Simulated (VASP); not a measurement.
A run of VASP 6.6.1 is set up as follows.

INCAR

```
ALGO = Normal
EDIFF = 1E-6
ENCUT = 500
GGA = PE
GGA_COMPAT = False
ISIF = 2
ISMEAR = -1
LASPH = True
LCHARG = False
LREAL = False
LWAVE = False
NBANDS = 16
NELM = 120
PREC = Accurate
SIGMA = 0.01
```

KPOINTS

```
k-points
0
Gamma
  8 8 8
```

The input POSCAR:

```
InP
1.0
    0.0000000000      2.9541317328      2.9541317328
    2.9541317328      0.0000000000      2.9541317328
    2.9541317328      2.9541317328      0.0000000000
In P
1 1
Direct
    0.0000000000      0.0000000000      0.0000000000
    0.7500000000      0.7500000000      0.7500000000
```

Potentials or basis: VASP PAW PBE potentials, release 64 (In_d, P).

The run is started by

```console
$ cat potpaw_PBE.64/In_d/POTCAR potpaw_PBE.64/P/POTCAR > POTCAR
$ mpirun -np 1 vasp_std > vasp.out
```

Q: What does it give for the pressure?

A: 1.6 GPa.

Q: Estimate the band gap on the k mesh.

A: 0.58 eV.

Caveat: semilocal functionals underestimate gaps, and a narrow one can read as zero; spin-orbit coupling is left out, which moves the levels of the heavy elements.

Time and hardware: the PBE single point behind this (2 atoms in its input) needed 18 s of wall time on one MPI rank of Intel Xeon 8481C. The host was shared with other jobs.
